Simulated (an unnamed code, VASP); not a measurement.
## Na4TiO3 in VASP and in the unnamed code

```
Na Ti O
1.0
     5.65673    0.00000    0.00000
    -2.82837    4.89888    0.00000
     0.00000    0.00000    4.80723
Na Ti O
4 1 3
Direct
  0.33333 0.66667 0.50000
  0.66667 0.33333 0.50000
  0.33333 0.66667 0.00000
  0.66667 0.33333 0.00000
  0.00000 0.00000 0.00000
  0.50000 0.00000 0.00000
  0.00000 0.50000 0.00000
  0.50000 0.50000 0.00000
```

Alike in both runs: task relaxation of cell and atoms; functional PBE; k mesh 3 × 3 × 3; occupations gaussian, width 0.15 eV; collinear spin.

```csv
,VASP,unnamed code
version,VASP 6.6.1,unnamed code
potentials or method,"VASP PAW PBE potentials, release 64 (Na_pv, Ti_sv, O)","scalar-relativistic, plane waves, PAW"
plane-wave cutoff (eV),600,420
valence electrons in the cell,58,66
```

|  | VASP | unnamed code | unnamed code less VASP |
| --- | --- | --- | --- |
| gap on the k mesh at the Fermi level, each at its own relaxed structure (eV) | none | none | - |
| net moment per atom (μB) | 0.00 | 0.24 | +0.241 |
| size of the moment on the site where the two differ most (μB) | 0.00 | 2.15 | +2.146 |
| relaxed volume (Å³/atom) | 23.41 | 24.11 | +0.700 |
| relaxed length of the cell vector where the two differ most in proportion (Å) | 4.695 | 4.759 | +0.0643 |

The net moments are unlike, so the other rows may belong to different states. Site moments also hang on the region over which each program counts them. A gap of «none» marks a metal or a gap that the smearing closes. VASP's potentials hold 58 valence electrons a cell and the unnamed code's 66, so a difference there can come from the potentials and not from the codes.

The k mesh is coarse, so the values compare programs but aren't converged. Noted on VASP's run: the volume moved by over 15 %.

How long it took:

- unnamed code: 86 s of wall time on 1 thread of an Intel Xeon at 2.7 GHz, started by `dft run input.yaml --threads 1 --pin off --max-ram 2560MiB --backend cpu --events-out ev --progress --plain --runs-dir out`.

Each time is that of a single run on a host shared with other jobs, which can slow it. The unnamed code's time covers its whole relaxation, of 9 steps. The unnamed code was a development build. These times show the scale of the cost.
